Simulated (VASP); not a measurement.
Here is a VASP 6.6.1 calculation.

INCAR

```
SYSTEM = Ti
PREC = Accurate
ENCUT = 500
EDIFF = 1E-6
ISMEAR = 1
SIGMA = 0.05
LREAL = .FALSE.
LASPH = .TRUE.
NELM = 120
ALGO = Normal
ISIF = 2
LWAVE = .FALSE.
LCHARG = .FALSE.
GGA = PS
NBANDS = 25
GGA_COMPAT = .FALSE.
```

KPOINTS

```
Automatic mesh
0
G
  8 8 12
  0 0 0
```

File POSCAR:

```
Ti
1.0
    4.5673748306      0.0000000000      0.0000000000
   -2.2836874153      3.9554626319      0.0000000000
    0.0000000000      0.0000000000      2.8262442700
Ti
3
Direct
    0.6666666667      0.3333333333      0.5035382646
    0.3333333333      0.6666666667      0.5000000000
    0.0000000000      0.0000000000      0.0000000000
```

Potentials or basis: VASP PAW PBE potentials, release 64 (Ti_sv).

Command:

```console
$ cat potpaw_PBE.64/Ti_sv/POTCAR > POTCAR
$ mpirun -np 1 vasp_std > vasp.out
```

Estimate the largest force.

0.030 eV/Å.

Predict the pressure.

-4.0 GPa.

What does it give for the band gap on the k mesh?

Zero (bands 18 and 19 overlap by 0.33 eV).

Stress tensor (GPa, compression positive):
```
-3.91  0.00  0.00
 0.00 -3.91  0.00
 0.00  0.00 -4.09
```

Caveat: the cell stands under tension; the PAW data sets were made with another functional, which shifts forces and pressure a little.

Time and hardware: the PBEsol single point behind this (3 atoms in its input) took 2.3 min of wall time on one MPI rank of Intel Xeon 8481C. The host was shared, so the time is rough.
